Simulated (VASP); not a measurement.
# GaP in VASP: notebook

GaP is run at these levels: HSE06; tasks: single point.

Everything below comes from runs of VASP 6.6.1. Logs are shortened: lines on timing, memory, paths and dates and some standing lists are left out, and cuts for length are marked.

### Step 1. The cell of the first run

The structure is orthorhombic, space group Imm2 (No. 44). Conventional cell: a = 3.806 Å, b = 3.902 Å, c = 5.451 Å, α = 90.00°, β = 90.00°, γ = 90.00°. Ga (site symmetry mm2) has 4 P at 2.35 to 2.37 Å within 3.1 Å. P (site symmetry mm2) has 4 Ga at 2.35 to 2.37 Å within 3.1 Å.

### Step 2. Single point, HSE06 (shear xy strain +2.5%)

Input file POSCAR:

```
GaP
1.0
    0.0340674912      2.7253992947      2.7253992947
    2.7253992947      0.0340674912      2.7253992947
    2.7594667859      2.7594667859      0.0000000000
Ga P
1 1
Direct
    0.0016585560      0.0016585560     -0.0016585560
    0.2483414440      0.2483414440      0.2516585560
```

Input file INCAR.step1:

```
ALGO = Normal
EDIFF = 1E-5
ENCUT = 520
GGA = PE
ISIF = 2
ISMEAR = 0
KPAR = 2
LASPH = True
LREAL = False
LWAVE = True
NBANDS = 16
NELM = 80
PREC = Accurate
SIGMA = 0.01
```

Input file INCAR.step2:

```
ALGO = Normal
EDIFF = 1E-6
ENCUT = 520
GGA = PE
HFSCREEN = 0.2079
ISIF = 2
ISMEAR = 0
ISTART = 1
KPAR = 2
LASPH = True
LCHARG = True
LHFCALC = True
LREAL = False
LVHAR = True
LWAVE = False
NBANDS = 16
NELM = 80
PREC = Accurate
PRECFOCK = Normal
SIGMA = 0.01
```

Input file KPOINTS:

```
k-points
0
Gamma
  6 6 6
```

Potentials or basis: VASP PAW PBE potentials, release 64 (Ga_d, P).

On the command line:

```sh
$ cat potpaw_PBE.64/Ga_d/POTCAR potpaw_PBE.64/P/POTCAR > POTCAR
$ cp INCAR.step1 INCAR
$ mpirun -np 2 vasp_std > vasp.out
$ cp INCAR.step2 INCAR
$ mpirun -np 2 vasp_std > vasp.out
```

OUTCAR:

```text
EDIFF = 1E-6
   ENCUT = 520
   GGA = PE
   HFSCREEN = 0.2079
   ISIF = 2
   ISMEAR = 0
   ISTART = 1
   LASPH = True
   LHFCALC = True
   LREAL = False
   NELM = 80
   PREC = Accurate
   PRECFOCK = Normal

 ion  position               nearest neighbor table
   1  0.002  0.002  0.998-   2 2.35   2 2.35   2 2.37   2 2.37
   2  0.248  0.248  0.252-   1 2.35   1 2.35   1 2.37   1 2.37

  LATTYP: Found a body centered orthorhombic cell.
 ALAT       =     3.8061179374
 B/A-ratio  =     1.0253164557
 C/A-ratio  =     1.4321149999

  Lattice vectors:

 A1 = (   2.7253992947,   0.0340674912,  -2.7253992947)
 A2 = (  -2.7253992947,  -0.0340674912,  -2.7253992947)
 A3 = (   0.0340674912,   2.7253992947,   2.7253992947)

Analysis of symmetry for initial positions (statically):
=====================================================================
 Subroutine PRICEL returns:
 Original cell was already a primitive cell.

 Routine SETGRP: Setting up the symmetry group for a
 body centered orthorhombic supercell.

 Subroutine GETGRP returns: Found  4 space group operations
 (whereof  4 operations were pure point group operations)
 out of a pool of  8 trial point group operations.

The static configuration has the point symmetry C_2v.

Analysis of symmetry for dynamics (positions and initial velocities):
=====================================================================
 Subroutine PRICEL returns:
 Original cell was already a primitive cell.

 Routine SETGRP: Setting up the symmetry group for a
 body centered orthorhombic supercell.

 Subroutine GETGRP returns: Found  4 space group operations
 (whereof  4 operations were pure point group operations)
 out of a pool of  8 trial point group operations.

The dynamic configuration has the point symmetry C_2v.

 Subroutine INISYM returns: Found  4 space group operations
 (whereof  4 operations are pure point group operations),
 and found     1 'primitive' translations

----------------------------------------------------------------------------------------

                                     Primitive cell

  volume of cell :      40.4811

  direct lattice vectors                    reciprocal lattice vectors
     0.034067491  2.725399295  2.725399295    -0.185781627  0.185781627  0.183459356
     2.725399295  0.034067491  2.725399295     0.185781627 -0.185781627  0.183459356
     2.759466786  2.759466786  0.000000000     0.181194426  0.181194426 -0.183459356

  length of vectors
     3.854447201  3.854447201  3.902475354     0.320448063  0.320448063  0.315151036

  position of ions in fractional coordinates (direct lattice)
     0.001658556  0.001658556  0.998341444
     0.248341444  0.248341444  0.251658556

  ion indices of the primitive-cell ions
   primitive index   ion index
                 1           1
                 2           2

----------------------------------------------------------------------------------------

 KPOINTS: k-points

Automatic generation of k-mesh.
 Grid dimensions read from file:
 generate k-points for:    6    6    6

 Generating k-lattice:

  Cartesian coordinates                     Fractional coordinates (reciprocal lattice)
    -0.030963604  0.030963604  0.030576559     0.166666667 -0.000000000  0.000000000
     0.030963604 -0.030963604  0.030576559    -0.000000000  0.166666667  0.000000000
     0.030199071  0.030199071 -0.030576559     0.000000000  0.000000000  0.166666667

  Length of vectors
     0.053408010  0.053408010  0.052525173

  Shift w.r.t. Gamma in fractional coordinates (k-lattice)
     0.000000000  0.000000000  0.000000000

 Subroutine IBZKPT returns following result:
 ===========================================

 Found     46 irreducible k-points:

 Following reciprocal coordinates:
            Coordinates               Weight
  0.000000  0.000000  0.000000      1.000000
  0.166667 -0.000000  0.000000      4.000000
  0.333333 -0.000000  0.000000      4.000000
  0.500000  0.000000  0.000000      2.000000
  0.166667  0.166667  0.000000      2.000000
  0.333333  0.166667  0.000000      4.000000
[... 16 lines left out ...]
 -0.166667  0.333333  0.166667      4.000000
  0.500000  0.500000  0.166667      4.000000
 [... further k-points ...]
   k-points           NKPTS =     46   k-points in BZ     NKDIM =    216   number of bands    NBANDS=     16
   number of dos      NEDOS =    301   number of ions     NIONS =      2
   total plane-waves  NPLWV =  27000
   dimension x,y,z NGX =    30 NGY =   30 NGZ =   30
   dimension x,y,z NGXF=    60 NGYF=   60 NGZF=   60
   ions per type =               1   1
   NGX,Y,Z   is equivalent  to a cutoff of  12.94, 12.94, 12.78 a.u.
   NGXF,Y,Z  is equivalent  to a cutoff of  25.88, 25.88, 25.56 a.u.
 SYSTEM =  unknown system
   PREC   = accura    normal or accurate (medium, high low for compatibility)
   ISTART =      1    job   : 0-new  1-cont  2-samecut
   ICHARG =      0    charge: 1-file 2-atom 10-const
   ISPIN  =      1    spin polarized calculation?
   LNONCOLLINEAR =      F non collinear calculations
   LSORBIT =      F    spin-orbit coupling
   LASPH  =      T    aspherical Exc in radial PAW
   ENCUT  =  520.0 eV  38.22 Ry    6.18 a.u.   7.17  7.17  7.26*2*pi/ulx,y,z
   NELM   =     80;   NELMIN=  2; NELMDL=  0     # of ELM steps
   EDIFF  = 0.1E-05   stopping-criterion for ELM
   LREAL  =      F    real-space projection
   EDIFFG = 0.1E-04   stopping-criterion for IOM
   NSW    =      0    number of steps for IOM
   IBRION =     -1    ionic relax: 0-MD 1-quasi-New 2-CG
   NFREE  =      0    steps in history (QN), initial steepest desc. (CG)
   ISIF   =      2    stress and relaxation
   ISYM   =      3    0-nonsym 1-usesym 2-fastsym
   POTIM  = 0.5000    time-step for ionic-motion
   TEBEG  =    0.0;   TEEND  =   0.0 temperature during run
   PSTRESS=    0.0 pullay stress
   NELECT =      18.0000    total number of electrons
   NUPDOWN=      -1.0000    fix difference up-down
   EMIN   =  10.00;   EMAX   =-10.00  energy-range for DOS
   EFERMI =   0.00;   METHOD = LEGACY
   ISMEAR =     0;   SIGMA  =   0.01  broadening in eV -4-tet -1-fermi 0-gaus
   EFERMI_NEDOS =   21; number of points for ismear=-14 and -15
   IALGO  =     38    algorithm
   IMIX   =      1    mixing-type and parameters
     AMIX     =   0.40;   BMIX     =  1.00
     AMIX_MAG =   1.60;   BMIX_MAG =  1.00
  volume/ion in A,a.u.               =      20.24       136.59
  Fermi-wavevector in a.u.,A,eV,Ry     =   1.249534  2.361277 21.243262  1.561336
  Thomas-Fermi vector in A             =   2.383570
   LORBIT       =      0    0 simple, 1 ext, 2 COOP (PROOUT), +10 PAW based schemes
   GGA     = PE    functional components
   LHFCALC =     T    Hartree Fock is set to
   PRECFOCK=normal    Normal, Fast or Accurate (Low or Medium for compatibility)
   ENCUT4O =  -1.0   cutoff for four orbital integrals eV
   NKREDX  =     1    reduce k-point grid by
   NKREDY  =     1    reduce k-point grid by
   NKREDZ  =     1    reduce k-point grid by
   AEXX    =    0.2500 exact exchange contribution
   HFSCREEN=    0.2079 screening length (either q_TF or 0.3 A-1)
   HFSCREENC=   0.2079 screening length for correlation (either q_TF or 0.3 A-1)
   ENCUTFOCK=  -1.0 apply spherical cutoff to Coloumb kernel
   IVDW    =     0    specifies the selected vdW correction
   LEPSILON=     F    determine dielectric tensor
   LRPA    =     F    only Hartree local field effects (RPA)
 non-spin polarized calculation
 Gauss-broadening in eV      SIGMA  =   0.01
  energy-cutoff  :      520.00
  volume of cell :       40.48
 maximum number of plane-waves:      1103
 NGX is ok and might be reduce to    30
  NGX = 24; NGY = 24; NGZ = 24

 number of electron      17.9999994 magnetization

 Free energy of the ion-electron system (eV)
  ---------------------------------------------------
  ext. energy  EPLUGINS =         0.00000000
  ---------------------------------------------------
  free energy    TOTEN  =       -10.77428282 eV

  energy without entropy =      -10.77428282  energy(sigma->0) =      -10.77428282

 E-fermi :   4.4548     XC(G=0):  -8.1566

 val. band max:        4.3163738464   @ k =   0.0000   0.0000   0.0000
 cond. band min:       6.3947908636   @ k =   0.5000   0.5000   0.0000
 fundamental gap:      2.0784170171
 Fermi energy:         4.4547638056

 k-point     1 :       0.0000    0.0000    0.0000
  band No.  band energies     occupation
      1     -12.8399      2.00000
      2     -12.8390      2.00000
      3     -12.8376      2.00000
      4     -12.7380      2.00000
      5     -12.7377      2.00000
      6      -9.5641      2.00000
[... 8 lines left out ...]
     15      15.1172      0.00000
     16      15.1260      0.00000

 k-point     2 :       0.1667   -0.0000    0.0000
  band No.  band energies     occupation
      1     -12.8554      2.00000
      2     -12.8316      2.00000
      3     -12.8302      2.00000
      4     -12.7381      2.00000
      5     -12.7377      2.00000
      6      -9.1743      2.00000
[... 8 lines left out ...]
     15      14.2339      0.00000
     16      15.3766      0.00000

 k-point     3 :       0.3333   -0.0000    0.0000
  band No.  band energies     occupation
      1     -12.8855      2.00000
      2     -12.8191      2.00000
      3     -12.8178      2.00000
      4     -12.7359      2.00000
      5     -12.7342      2.00000
      6      -8.1262      2.00000
[... 8 lines left out ...]
     15      14.8694      0.00000
     16      15.1641      0.00000

 k-point     4 :       0.5000    0.0000    0.0000
  band No.  band energies     occupation
      1     -12.9000      2.00000
      2     -12.8146      2.00000
      3     -12.8134      2.00000
      4     -12.7330      2.00000
      5     -12.7307      2.00000
      6      -7.2758      2.00000
[... 8 lines left out ...]
     15      17.0940      0.00000
     16      17.3972      0.00000
[... 324 lines left out ...]
 k-point    22 :      -0.3333    0.3333    0.1667
  band No.  band energies     occupation
      1     -12.9088      2.00000
      2     -12.8071      2.00000
      3     -12.7895      2.00000
      4     -12.7475      2.00000
      5     -12.7315      2.00000
      6      -6.5733      2.00000
[... 8 lines left out ...]
     15      17.9598      0.00000
     16      18.2570      0.00000

 k-point    23 :      -0.1667    0.3333    0.1667
  band No.  band energies     occupation
      1     -12.9056      2.00000
      2     -12.8061      2.00000
      3     -12.7961      2.00000
      4     -12.7508      2.00000
      5     -12.7278      2.00000
      6      -7.2643      2.00000
[... 8 lines left out ...]
     15      17.6145      0.00000
     16      19.1905      0.00000

 k-point    24 :       0.5000    0.5000    0.1667
  band No.  band energies     occupation
      1     -12.9191      2.00000
      2     -12.7901      2.00000
      3     -12.7889      2.00000
      4     -12.7603      2.00000
      5     -12.7232      2.00000
      6      -6.7419      2.00000
[... 8 lines left out ...]
     15      17.5075      0.00000
     16      18.9682      0.00000

 [... further k-points ...]
[... 5 lines left out ...]
  --------------------------------------------------------------------------------------
  -------------------------------------------------------------------------------------
  Total        0.1474843      0.1474843      0.1380838     -0.4613627      0.0000000      0.0000000
  in kB        5.8371882      5.8371882      5.4651344    -18.2599875      0.0000000      0.0000000
  external PRESSURE =       5.7131702 kB  Pullay stress =       0.0000000 kB

 VOLUME and BASIS-vectors are now :
 -----------------------------------------------------------------------------
  energy-cutoff  :      520.00
  volume of cell :       40.48
      direct lattice vectors                 reciprocal lattice vectors
     0.034067491  2.725399295  2.725399295    -0.185781627  0.185781627  0.183459356
     2.725399295  0.034067491  2.725399295     0.185781627 -0.185781627  0.183459356
     2.759466786  2.759466786  0.000000000     0.181194426  0.181194426 -0.183459356

 POSITION                                       TOTAL-FORCE (eV/Angst)
 -----------------------------------------------------------------------------------
      2.75947      2.75947      0.00904        -0.000000     -0.000000      0.002819
      1.37973      1.37973      1.35366         0.000000      0.000000     -0.002819
 -----------------------------------------------------------------------------------
    total drift:                                0.000002      0.000003      0.000264

  FREE ENERGIE OF THE ION-ELECTRON SYSTEM (eV)
  ---------------------------------------------------
  free  energy   TOTEN  =       -10.7742828180 eV

  energy  without entropy=      -10.7742828180  energy(sigma->0) =      -10.77428282
```

It took 65 min on 2 MPI ranks of Intel Xeon Platinum 8259CL at 2.50GHz (Skylake/Cascade Lake), shared host; peak memory 0.29 GiB.

What came out:

| Property | Result |
| --- | --- |
| Free energy | -10.7743 eV |
| Pressure | 0.6 GPa |
| Band gap on the k mesh | 2.08 eV (least direct gap 2.66 eV) |

Forces in eV/Å, atoms in the order of the input:
```
Ga   0.000  0.000  0.003
P    0.000  0.000 -0.003
```

Stress tensor (GPa, compression positive):
```
 0.58 -1.83  0.00
-1.83  0.58  0.00
 0.00  0.00  0.55
```

Levels at points of the mesh, in eV from the valence-band top:
```csv
k point,band 7,band 8,band 9,band 10,band 11,band 12
"(0.00, 0.00, 0.00)",-0.20,-0.11,0.00,2.66,4.52,4.70
"(0.50, 0.00, 0.00)",-7.31,-1.41,-1.34,2.27,5.41,5.50
"(0.50, 0.50, 0.00)",-7.43,-3.18,-2.86,2.08,2.58,11.91
"(0.00, 0.00, 0.50)",-7.35,-1.28,-1.21,2.54,5.53,5.64
"(0.50, 0.00, 0.50)",-7.43,-3.02,-3.02,2.19,2.46,11.85
```

Caveat: the cell differs from its parent crystal (shear xy strain +2.5%); the PAW data sets were made with another functional, which shifts forces and pressure a little.

(Continued in part 2 of 2.)
